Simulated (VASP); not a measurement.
Set up this calculation in VASP 6.6.1, as the native input.

```yaml
Task: single point
Functional: PBEsol
Potentials_or_basis: VASP PAW PBE potentials, release 64 (S)
Cutoff: 520 eV
k_mesh: 20 × 20 × 20
Occupations: gaussian, width 0.15 eV
Spin: no spin polarisation
Dipole_correction: no
Further_INCAR_settings: ALGO = Normal; EDIFF = 1e-07; NBANDS = 9
```

The structure of S lies in POSCAR:

```
S
1.0
    0.0000000000      2.0940678612      1.9943503440
    2.0940678612      0.0000000000      1.9943503440
    2.0940678612      2.0940678612      0.0000000000
S
1
Direct
    0.0000000000      0.0000000000      0.0000000000
```

This cell differs from its parent crystal: strain +0.050 along x and y, +0.000 along z.

The input as run:

INCAR

```
SYSTEM = S
ALGO = Normal
EDIFF = 1E-7
ENCUT = 520
GGA = PS
ISIF = 2
ISMEAR = 0
LASPH = .True.
LCHARG = .False.
LREAL = .False.
LWAVE = .False.
NBANDS = 9
NELM = 80
PREC = Accurate
SIGMA = 0.15
```

KPOINTS

```
k-points
0
Gamma
  20 20 20
  0 0 0
```

Potentials or basis: VASP PAW PBE potentials, release 64 (S).

Launch:

```console
$ cat potpaw_PBE.64/S/POTCAR > POTCAR
$ mpirun -np 1 vasp_std > vasp.out
```

Results of the run:

```json
{
  "Pressure": "-10.9 GPa",
  "Band gap on the k mesh": "zero (bands 3 and 4 overlap by 5.09 eV)"
}
```

Caveat: the cell differs from its parent crystal (strain +0.050 along x and y, +0.000 along z); the cell stands under tension; the PAW data sets were made with another functional, which shifts forces and pressure a little.

Wall time 55 s on 1 thread of Intel(R) Xeon(R) Platinum 8259CL CPU @ 2.50GHz (Skylake/Cascade Lake), on a shared host, peak memory 0.2 GiB.
